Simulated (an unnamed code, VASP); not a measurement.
Bi2Te3 in VASP and in the unnamed code

```
CELL_PARAMETERS angstrom
2.14914 1.24081 10.16567
-2.14914 1.24081 10.16567
0.00000 -2.48161 10.16567
ATOMIC_POSITIONS crystal
Bi 0.40000 0.40000 0.40000
Bi 0.60000 0.60000 0.60000
Te 0.00000 0.00000 0.00000
Te 0.20950 0.20950 0.20950
Te 0.79050 0.79050 0.79050
```

Change from the starting cell: equal xx and yy strain of -2 %.

Alike in both runs: task single point; functional PBEsol; k mesh 7 × 7 × 7; occupations fermi-dirac, width 0.08 eV; no spin polarisation.

|  | VASP | unnamed code |
| --- | --- | --- |
| version | VASP 6.6.1 | unnamed code |
| potentials or method | VASP PAW PBE potentials, release 64 (Bi_d, Te), cutoff 520 eV | all-electron LAPW, scalar-relativistic |

VASP gave:

| Property | Result |
| --- | --- |
| pressure (GPa) | 1.6 |
| traceless stress, the component that is largest in VASP (GPa) | -0.56 |
| rms of the force components (eV/Å) | 0.050 |

Q: Which values does the unnamed code return?

A: Pressure (GPa): 1.6; traceless stress, the component that is largest in VASP (GPa): -0.56; rms of the force components (eV/Å): 0.042.

VASP's potentials were made for PBE, not for PBEsol. Atom by atom the forces differ by 0.008 eV/Å (rms over components). The unnamed code ran all-electron here, and VASP with PAW potentials.

Neither program's run includes spin-orbit coupling.

Time and hardware:

- unnamed code: 77 s of wall time on 2 threads of an Arm Neoverse V1, started by `dft run input.yaml --threads 2 --pin off --max-ram 8192MiB --backend cpu --events-out ev --progress --plain --runs-dir out`.

Each time is that of a single run on a host shared with other jobs, which can slow it. A run may also have computed things that aren't shown. The unnamed code was a development build. These times show the scale of the cost.
